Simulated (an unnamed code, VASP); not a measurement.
# One calculation of Zr, two programs

File INCAR:

```
PREC     = Accurate       # precision mode
ENCUT    = 520            # plane-wave cutoff, eV
EDIFF    = 1E-6           # SCF threshold, eV
ISMEAR   = -1             # smearing method
SIGMA    = 0.1            # smearing width, eV
LREAL    = F              # projectors in reciprocal space
LASPH    = T              # aspherical terms in the spheres
NELM     = 100            # most SCF steps
ALGO     = Normal         # electronic algorithm
ISIF     = 2              # what is computed and relaxed
LWAVE    = F              # write WAVECAR
LCHARG   = T              # write CHGCAR
GGA      = B5             # functional
ALDAX    = 1.0          
AGGAX    = 1.0          
AGGAC    = 1.0          
ALDAC    = 0.0          
LELF     = T              # ELF
LVHAR    = T            
NBANDS   = 32             # bands
```

KPOINTS

```
Automatic mesh
0
Gamma
  13 13 4
```

POSCAR

```
Zr
1.0
    3.1625615100      0.0000000000      0.0000000000
   -1.5812807550      2.7388586087      0.0000000000
    0.0000000000      0.0000000000     10.2823561989
Zr
4
Direct
    0.0000000000      1.0000000000      0.0000000000
    0.0000000000      1.0000000000      0.5000000000
    0.3333333333      0.6666666667      0.2500000000
    0.6666666667      0.3333333333      0.7500000000
```

Input for the unnamed code:

```yaml
crystal:
  lattice:
    - [3.16256151, 0.0, 0.0]
    - [-1.581280755, 2.7388586087, 0.0]
    - [0.0, 0.0, 10.2823561989]
  atoms:
    - { symbol: Zr, position: [0.0, 1.0, 0.0] }
    - { symbol: Zr, position: [0.0, 1.0, 0.5] }
    - { symbol: Zr, position: [0.3333333333, 0.6666666667, 0.25] }
    - { symbol: Zr, position: [0.6666666667, 0.3333333333, 0.75] }
hamiltonian:
  xc: blyp
  pseudopotentials:
    kind: paw
    paw:
      Zr: "pseudopotentials/Zr.paw"
basis:
  ecutwfc: 420
  fft_grid_basis: typed
kpoints:
  mp_grid: { grid: [13, 13, 4], shift: [0, 0, 0] }
magnetization:
  spin_polarized: false
scf:
  occupations: { method: fermi_dirac, width: 0.1 }
  lower_state_search: "off"
output:
  stress: true
```

Alike in both runs: task single point; functional BLYP; k mesh 13 × 13 × 4; occupations fermi-dirac, width 0.1 eV; no spin polarisation.

|  | VASP | unnamed code |
| --- | --- | --- |
| version | VASP 6.6.1 | unnamed code |
| potentials or method | VASP PAW PBE potentials, release 64 (Zr_sv) | plane waves (420 eV) with PAW, scalar-relativistic |
| plane-wave cutoff (eV) | 520 | 420 |
| valence electrons in the cell | 48 | 48 |

```csv
,VASP,unnamed code,unnamed code less VASP
pressure (GPa),8.4,8.3,-0.14
"traceless stress, the component that is largest in VASP (GPa)",0.40,0.35,-0.042
```

VASP's potentials were made for PBE, not for BLYP.

Run times:

|  | unnamed code | VASP |
| --- | --- | --- |
| wall time | 4.3 s | not given |
| run on | 2 threads | 1 core |
| processor | Arm Neoverse V1 | Intel Xeon 6975P-C (Granite Rapids) |
| launch command | `dft run input.yaml --threads 2 --pin off --max-ram 5120MiB --backend cpu --events-out ev --progress --plain --runs-dir out` | `mpirun -np 1 vasp_std > vasp.out` |

Each time is that of a single run on a shared host, so it is rough. A run may also have computed things that aren't shown. The unnamed code was a development build.
